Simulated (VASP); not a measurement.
Here is a VASP 6.6.1 calculation.

INCAR

```
PREC = Accurate ; ENCUT = 520
EDIFF = 1E-8 ; ISMEAR = 0
SIGMA = 0.01 ; LREAL = False
LASPH = True ; NELM = 100
ALGO = Normal ; ISIF = 2
LWAVE = False ; LCHARG = False
GGA = PE ; LEPSILON = True
```

File KPOINTS:

```
Automatic mesh
0
Gamma
  9 9 6
```

File POSCAR:

```
LiH
1.0
    3.2558279323      0.0000000000      0.0000000000
   -1.6279139661      2.8196296997      0.0000000000
    0.0000000000      0.0000000000      4.0684430705
Li H
2 2
Direct
    0.3333333333      0.6666666667     -0.0625093483
    0.6666666667      0.3333333333      0.4374906517
    0.3333333333      0.6666666667      0.4375093483
    0.6666666667      0.3333333333      0.9375093483
```

Potentials or basis: VASP PAW PBE potentials, release 64 (Li_sv, H).

Run with:

```sh
$ cat potpaw_PBE.64/Li_sv/POTCAR potpaw_PBE.64/H/POTCAR > POTCAR
$ mpirun -np 1 vasp_std > vasp.out
```

(1) Predict the electronic dielectric tensor (diagonal).

(2) Estimate the Born charges (mean of the diagonal).

(3) Estimate the band gap on the k mesh.

Results:

(1) 3.34, 3.34, 4.12.

(2) Li +0.88; H -0.88 e.

(3) 1.83 eV (least direct gap 3.07 eV).

Caveat: the structure was generated, so it needn't be the stable form of LiH.

Timing: the VASP run behind this (4 atoms in its input) took 12 min (wall time) on one MPI rank of virtual AMD Turin. The host was shared with other jobs.
